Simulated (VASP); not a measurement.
# Sb (R-3m) in VASP: further runs

Sb is run at these levels: PBEsol; tasks: single point.

Everything below comes from runs of VASP 6.6.1. Logs are shortened: lines on timing, memory, paths and dates and some standing lists are left out, and cuts for length are marked.

### Step 1. The cell of the first run

The structure is trigonal, space group R-3m (No. 166). Conventional cell: a = 4.308 Å, b = 4.308 Å, c = 11.274 Å, α = 90.00°, β = 90.00°, γ = 120.00°. Sb (site symmetry 3m) has 6 Sb at 2.92 to 3.34 Å within 3.8 Å.

### Step 2. Single point, PBEsol

INCAR

```
ALGO     = Normal         # electronic algorithm
EDIFF    = 1E-6           # SCF threshold, eV
ENCUT    = 500            # plane-wave cutoff, eV
GGA      = PS             # functional
GGA_COMPAT= False        
ISIF     = 2              # what is computed and relaxed
ISMEAR   = -1             # smearing method
LASPH    = True           # aspherical terms in the spheres
LCHARG   = True           # write CHGCAR
LELF     = True           # ELF
LREAL    = False          # projectors in reciprocal space
LVHAR    = True         
LWAVE    = False          # write WAVECAR
NBANDS   = 12             # bands
NELM     = 120            # most SCF steps
PREC     = Accurate       # precision mode
SIGMA    = 0.05           # smearing width, eV
```

KPOINTS

```
k-points
0
Gamma
  9 9 9
```

POSCAR

```
Sb
1.0
    2.1542000000      1.2437279499      3.7580000000
   -2.1542000000      1.2437279499      3.7580000000
    0.0000000000     -2.4874558998      3.7580000000
Sb
2
Direct
    0.2346780411      0.2346780411      0.2346780411
    0.7653219589      0.7653219589      0.7653219589
```

Potentials or basis: VASP PAW PBE potentials, release 64 (Sb).

Command:

```
$ cat potpaw_PBE.64/Sb/POTCAR > POTCAR
$ mpirun -np 1 vasp_std > vasp.out
```

OUTCAR:

```text
EDIFF = 1E-6
   ENCUT = 500
   GGA = PS
   ISIF = 2
   ISMEAR = -1
   LASPH = True
   LREAL = False
   NELM = 120
   PREC = Accurate

 ion  position               nearest neighbor table
   1  0.235  0.235  0.235-   2 2.92   2 2.92   2 2.92   2 3.34   2 3.34   2 3.34
   2  0.765  0.765  0.765-   1 2.92   1 2.92   1 2.92   1 3.34   1 3.34   1 3.34

  LATTYP: Found a trigonal (rhomboedric) cell.
 ALAT       =     4.5066618304
 COS(alpha) =     0.5430253624

  Lattice vectors:

 A1 = (   2.1542000000,   1.2437279499,   3.7580000000)
 A2 = (  -2.1542000000,   1.2437279499,   3.7580000000)
 A3 = (   0.0000000000,  -2.4874558998,   3.7580000000)

Analysis of symmetry for initial positions (statically):
=====================================================================
 Subroutine PRICEL returns:
 Original cell was already a primitive cell.

 Routine SETGRP: Setting up the symmetry group for a
 trigonal (rhombohedral) supercell.

 Subroutine GETGRP returns: Found 12 space group operations
 (whereof 12 operations were pure point group operations)
 out of a pool of 12 trial point group operations.

The static configuration has the point symmetry D_3d.

Analysis of symmetry for dynamics (positions and initial velocities):
=====================================================================
 Subroutine PRICEL returns:
 Original cell was already a primitive cell.

 Routine SETGRP: Setting up the symmetry group for a
 trigonal (rhombohedral) supercell.

 Subroutine GETGRP returns: Found 12 space group operations
 (whereof 12 operations were pure point group operations)
 out of a pool of 12 trial point group operations.

The dynamic configuration has the point symmetry D_3d.

 Subroutine INISYM returns: Found 12 space group operations
 (whereof 12 operations are pure point group operations),
 and found     1 'primitive' translations

----------------------------------------------------------------------------------------

                                     Primitive cell

  volume of cell :      60.4115

  direct lattice vectors                    reciprocal lattice vectors
     2.154200000  1.243727950  3.758000000     0.232104726  0.134005726  0.088699663
    -2.154200000  1.243727950  3.758000000    -0.232104726  0.134005726  0.088699663
     0.000000000 -2.487455900  3.758000000     0.000000000 -0.268011452  0.088699663
[... 90 lines left out ...]
   ISIF   =      2    stress and relaxation
   ISYM   =      2    0-nonsym 1-usesym 2-fastsym
   POTIM  = 0.5000    time-step for ionic-motion
   TEBEG  =    0.0;   TEEND  =   0.0 temperature during run
   PSTRESS=    0.0 pullay stress
   NELECT =      10.0000    total number of electrons
   NUPDOWN=      -1.0000    fix difference up-down
   EMIN   =  10.00;   EMAX   =-10.00  energy-range for DOS
   EFERMI =   0.00;   METHOD = LEGACY
   ISMEAR =    -1;   SIGMA  =   0.05  broadening in eV -4-tet -1-fermi 0-gaus
   EFERMI_NEDOS =   21; number of points for ismear=-14 and -15
   IALGO  =     38    algorithm
   IMIX   =      4    mixing-type and parameters
     AMIX     =   0.40;   BMIX     =  1.00
     AMIX_MAG =   1.60;   BMIX_MAG =  1.00
  volume/ion in A,a.u.               =      30.21       203.84
  Fermi-wavevector in a.u.,A,eV,Ry     =   0.898880  1.698637 10.993305  0.807985
  Thomas-Fermi vector in A             =   2.021644
   LORBIT       =      0    0 simple, 1 ext, 2 COOP (PROOUT), +10 PAW based schemes
   GGA     = PS    functional components
   LHFCALC =     F    Hartree Fock is set to
   AEXX    =    0.0000 exact exchange contribution
   IVDW    =     0    specifies the selected vdW correction
   LEPSILON=     F    determine dielectric tensor
   LRPA    =     F    only Hartree local field effects (RPA)
 non-spin polarized calculation
  energy-cutoff  :      500.00
  volume of cell :       60.41
 maximum number of plane-waves:      1554
 NGX is ok and might be reduce to    36

 number of electron      10.0000000 magnetization

 Free energy of the ion-electron system (eV)
  ---------------------------------------------------
  ext. energy  EPLUGINS =         0.00000000
  ---------------------------------------------------
  free energy    TOTEN  =        -9.12008484 eV

  energy without entropy =       -9.11807600  energy(sigma->0) =       -9.11908042

 E-fermi :   7.1061     XC(G=0):  -9.6685

 val. band max:        7.0736485836   @ k =   0.3333   0.2222   0.2222
 cond. band min:       7.1211481538   @ k =   0.4444  -0.0000  -0.0000
 fundamental gap:      0.0474995701
 Fermi energy:         7.1060963969

 k-point     1 :       0.0000    0.0000    0.0000
  band No.  band energies     occupation
      1      -5.5818      2.00000
      2       2.3065      2.00000
      3       5.0344      2.00000
      4       5.3712      2.00000
      5       5.3712      2.00000
      6       9.2891      0.00000
      7       9.8485      0.00000
      8       9.8485      0.00000
      9      12.1686      0.00000
     10      12.1686      0.00000
     11      12.2495      0.00000
     12      13.6262      0.00000
[... 331 lines left out ...]
 k-point    24 :       0.4444    0.4444   -0.0000
  band No.  band energies     occupation
      1      -3.3571      2.00000
      2      -0.7390      2.00000
      3       1.8183      2.00000
      4       3.4039      2.00000
      5       3.5331      2.00000
      6       8.6898      0.00000
      7      11.9647      0.00000
      8      12.4841      0.00000
      9      13.5775      0.00000
     10      15.7161      0.00000
     11      16.7688      0.00000
     12      17.9363      0.00000

 [... further k-points ...]

------------------------ aborting loop because EDIFF is reached ----------------------------------------

  FORCE on cell =-STRESS in cart. coord.  units (eV):
  Direction    XX          YY          ZZ          XY          YZ          ZX
  --------------------------------------------------------------------------------------
  -------------------------------------------------------------------------------------
  Total        0.0406499      0.0406499     -0.2177436     -0.0000000     -0.0000000      0.0000000
  in kB        1.0780783      1.0780783     -5.7747951     -0.0000000     -0.0000000      0.0000000
  external PRESSURE =      -1.2062129 kB  Pullay stress =       0.0000000 kB

 VOLUME and BASIS-vectors are now :
 -----------------------------------------------------------------------------
  energy-cutoff  :      500.00
  volume of cell :       60.41
      direct lattice vectors                 reciprocal lattice vectors
     2.154200000  1.243727950  3.758000000     0.232104726  0.134005726  0.088699663
    -2.154200000  1.243727950  3.758000000    -0.232104726  0.134005726  0.088699663
     0.000000000 -2.487455900  3.758000000     0.000000000 -0.268011452  0.088699663

 POSITION                                       TOTAL-FORCE (eV/Angst)
 -----------------------------------------------------------------------------------
      0.00000      0.00000      2.64576         0.000000     -0.000000      0.044356
      0.00000      0.00000      8.62824         0.000000      0.000000     -0.044356
 -----------------------------------------------------------------------------------
    total drift:                                0.000000      0.000000      0.000000

  FREE ENERGIE OF THE ION-ELECTRON SYSTEM (eV)
  ---------------------------------------------------
  free  energy   TOTEN  =        -9.1200848428 eV

  energy  without entropy=       -9.1180759968  energy(sigma->0) =       -9.11908042
```

stdout:

```text
POSCAR found type information on POSCAR Sb
 POSCAR found :  1 types and       2 ions
 scaLAPACK will be used
 -----------------------------------------------------------------------------
|                                                                             |
|                                                                             |
|     You enforced a specific xc type in the INCAR file but a different       |
|     I HOPE YOU KNOW WHAT YOU ARE DOING!                                     |
|                                                                             |
 -----------------------------------------------------------------------------

 LDA part: xc-table for (Slater+PW92), standard interpolation
 POSCAR, INCAR and KPOINTS ok, starting setup
 FFT: planning ... GRIDC
 FFT: planning ... GRID_SOFT
 FFT: planning ... GRID
 WAVECAR not read
 entering main loop
```

It took 74 s on 1 thread of Intel Xeon (Emerald Rapids), shared host; peak memory 0.22 GiB.

What came out:

```yaml
Free_energy: -9.1201 eV
Pressure: -0.1 GPa
Largest_force: 0.044 eV/Å
```

Forces in eV/Å, atoms in the order of the input:
```
Sb   0.000  0.000  0.044
Sb   0.000  0.000 -0.044
```

Caveat: the PAW data sets were made with another functional, which shifts forces and pressure a little; spin-orbit coupling is left out, which moves the levels of the heavy elements.

### Step 3. Single point, PBEsol

This run uses another cell than the first one, of 29.60 Å³/atom.

INCAR

```
ALGO = Normal
EDIFF = 1E-6
ENCUT = 500
GGA = PS
GGA_COMPAT = F
ISIF = 2
ISMEAR = -1
LASPH = T
LCHARG = F
LREAL = F
LWAVE = F
NBANDS = 12
NELM = 120
PREC = Accurate
SIGMA = 0.05
```

KPOINTS is that of step 2.

POSCAR

```
Sb
1.0
    2.1397418463      1.2353805309      3.7327777635
   -2.1397418463      1.2353805309      3.7327777635
    0.0000000000     -2.4707610619      3.7327777635
Sb
2
Direct
    0.2356965144      0.2356965144      0.2356965144
    0.7643034856      0.7643034856      0.7643034856
```

Potentials or basis: VASP PAW PBE potentials, release 64 (Sb).

Command:

```
$ cat potpaw_PBE.64/Sb/POTCAR > POTCAR
$ mpirun -np 1 vasp_std > vasp.out
```

Wall time 23 s (1 thread of Intel Xeon 8481C, shared host); peak memory 0.22 GiB.

It converged, with:

```yaml
Free_energy: -9.1188 eV
Pressure: 0.8 GPa
Largest_force: 0.048 eV/Å
Band_gap_on_the_k_mesh: zero (bands 5 and 6 overlap by 0.04 eV)
```

Forces in eV/Å, atoms in the order of the input:
```
Sb   0.000  0.000  0.048
Sb   0.000  0.000 -0.048
```

Stress tensor (GPa, compression positive):
```
1.07 0.00 0.00
0.00 1.07 0.00
0.00 0.00 0.15
```

Levels at points of the mesh, in eV from the Fermi level:
| k point | band 2 | band 3 | band 4 | band 5 | band 6 | band 7 | band 8 | band 9 |
| --- | --- | --- | --- | --- | --- | --- | --- | --- |
| (0.00, 0.00, 0.00) | -4.70 | -2.16 | -1.75 | -1.75 | 2.28 | 2.80 | 2.80 | 5.02 |

Caveat: the PAW data sets were made with another functional, which shifts forces and pressure a little; spin-orbit coupling is left out, which moves the levels of the heavy elements.

The gap in the log of VASP goes by the Fermi energy; the results here count the filled bands.